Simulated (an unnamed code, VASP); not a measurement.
# CeHf3O8 in VASP and in the unnamed code

INCAR

```
  PREC = Accurate
  ENCUT = 520
  EDIFF = 1E-6
  ISMEAR = 0
  SIGMA = 0.1
  LREAL = False
  LASPH = True
  NELM = 80
  ALGO = Normal
  ISIF = 2
  LWAVE = False
  LCHARG = True
  GGA = PE
  LELF = True
  LVHAR = True
  NBANDS = 57
```

The input KPOINTS:

```
regular mesh
0
Gamma
  4 4 4
```

The input POSCAR:

```
CeHf3O8
1.0
    3.5039580000     -3.5039580000      0.0000000000
    3.5039580000      3.5039580000      0.0000000000
    0.0000000000      0.0000000000      6.5997012800
Ce Hf O
1 3 8
Direct
    0.5000000000      0.5000000000      0.5000000000
    0.0000000000      0.0000000000      0.7500000000
    0.0000000000      0.0000000000      0.2500000000
    0.5000000000      0.5000000000      0.0000000000
    0.1949551200      0.1949551200      0.0000000000
    0.1949551200      0.1949551200      0.5000000000
    0.6949551200      0.3050448800      0.7500000000
    0.6949551200      0.3050448800      0.2500000000
    0.3050448800      0.6949551200      0.7500000000
    0.3050448800      0.6949551200      0.2500000000
    0.8050448800      0.8050448800      0.0000000000
    0.8050448800      0.8050448800      0.5000000000
```

Input for the unnamed code:

```yaml
crystal:
  lattice:
    - [3.503958, -3.503958, 0.0]
    - [3.503958, 3.503958, 0.0]
    - [0.0, 0.0, 6.59970128]
  atoms:
    - { symbol: Ce, position: [0.5, 0.5, 0.5] }
    - { symbol: Hf, position: [0.0, 0.0, 0.75] }
    - { symbol: Hf, position: [0.0, 0.0, 0.25] }
    - { symbol: Hf, position: [0.5, 0.5, 0.0] }
    - { symbol: O, position: [0.19495512, 0.19495512, 0.0] }
    - { symbol: O, position: [0.19495512, 0.19495512, 0.5] }
    - { symbol: O, position: [0.69495512, 0.30504488, 0.75] }
    - { symbol: O, position: [0.69495512, 0.30504488, 0.25] }
    - { symbol: O, position: [0.30504488, 0.69495512, 0.75] }
    - { symbol: O, position: [0.30504488, 0.69495512, 0.25] }
    - { symbol: O, position: [0.80504488, 0.80504488, 0.0] }
    - { symbol: O, position: [0.80504488, 0.80504488, 0.5] }
basis:
  ecutwfc: 420
kpoints:
  mp_grid: { grid: [4, 4, 4] }
hamiltonian:
  xc: pbe
scf:
  occupations: { method: gaussian, width: 0.1 }
  lower_state_search: "off"
output:
  forces: true
  stress: true
  eigenvalues: true
```

Alike in both runs: task single point; functional PBE; k mesh 4 × 4 × 4; occupations gaussian, width 0.1 eV; no spin polarisation.

|  | VASP | unnamed code |
| --- | --- | --- |
| version | VASP 6.6.1 | unnamed code |
| potentials or method | VASP PAW PBE potentials, release 64 (Ce, Hf_pv, O) | scalar-relativistic, plane waves, PAW |
| plane-wave cutoff (eV) | 520 | 420 |
| valence electrons in the cell | 90 | 138 |

VASP gave:

| Quantity | Value |
| --- | --- |
| gap on the k mesh at the Fermi level (eV) | 2.69 |
| least direct gap on the mesh (eV) | 2.74 |
| pressure (GPa) | 0.6 |
| traceless stress, the component that is largest in VASP (GPa) | -3.39 |
| rms of the force components (eV/Å) | 1.090 |

**Question.** What did the unnamed code give for the same quantities?

**Answer.** gap on the k mesh at the Fermi level (eV): 2.77; least direct gap on the mesh (eV): 2.78; pressure (GPa): 2.5; traceless stress, the component that is largest in VASP (GPa): -3.50; rms of the force components (eV/Å): 1.031.

Atom by atom the forces differ by 0.060 eV/Å (rms over components). The functional is the same, so the differences come from potentials, cutoffs and numerics. VASP's potentials hold 90 valence electrons a cell and the unnamed code's 138, so a difference there can come from the potentials and not from the codes.

Neither program's run includes spin-orbit coupling.

How long it took:

|  | VASP | unnamed code |
| --- | --- | --- |
| wall time | not given | 21 s |
| run on | 1 core | 1 thread |
| processor | Intel Xeon 8259CL | Intel Xeon at 2.7 GHz |
| launch command | `mpirun -np 1 vasp_std > vasp.out` | `dft run input.yaml --threads 1 --pin off --max-ram 2560MiB --backend cpu --events-out ev --progress --plain --runs-dir out` |

Each run was timed once on a shared host, so it is rough. A run may also have computed things that aren't shown. The unnamed code was a development build.
